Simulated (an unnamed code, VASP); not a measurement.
**MnS: VASP beside the unnamed code**

```xyz
2
Lattice="3.5687 0.0000 0.0000 -1.7844 3.0906 0.0000 0.0000 0.0000 3.4829" Properties=species:S:1:pos:R:3 pbc="T T T"
Mn    0.0000    0.0000    0.0000
S     1.7844    1.0302    1.7414
```

Alike in both runs: task single point; functional PBE; k mesh 6 × 6 × 6; occupations gaussian, width 0.05 eV; collinear spin; Hubbard terms Mn d U = 7.0 eV.

|  | VASP | unnamed code |
| --- | --- | --- |
| version | VASP 6.6.1 | unnamed code |
| potentials or method | VASP PAW PBE potentials, release 64 (Mn_pv, S) | scalar-relativistic, plane waves, PAW |
| plane-wave cutoff (eV) | 500 | 420 |
| valence electrons in the cell | 19 | 21 |

The unnamed code gave:

```
gap on the k mesh at the Fermi level (eV)                     : 0.27
least direct gap on the mesh (eV)                             : 0.48
pressure (GPa)                                                : 1.6
traceless stress, the component that is largest in VASP (GPa) : -6.85
net moment per atom (μB)                                      : 2.50
size of the moment on the site where the two differ most (μB) : 4.62
```

**Question.** Estimate VASP's values.

**Answer.** gap on the k mesh at the Fermi level (eV): 0.41; least direct gap on the mesh (eV): 0.69; pressure (GPa): 0.5; traceless stress, the component that is largest in VASP (GPa): -6.93; net moment per atom (μB): 2.50; size of the moment on the site where the two differ most (μB): 4.69.

Site moments also hang on the region over which each program counts them. The programs project onto different local orbitals, so the same U acts differently, and such runs can settle in different states. VASP's potentials hold 19 valence electrons a cell and the unnamed code's 21, so a difference there can come from the potentials and not from the codes.

How long it took:

- unnamed code: 3.5 s of wall time on 2 threads of an Arm Neoverse V1, started by `dft run input.yaml --threads 2 --pin off --max-ram 3072MiB --backend cpu --events-out ev --progress --plain --runs-dir out`.

Each run was timed once on a shared host, so it is rough. A run may also have computed things that aren't shown. The unnamed code was a development build. These times show the scale of the cost.
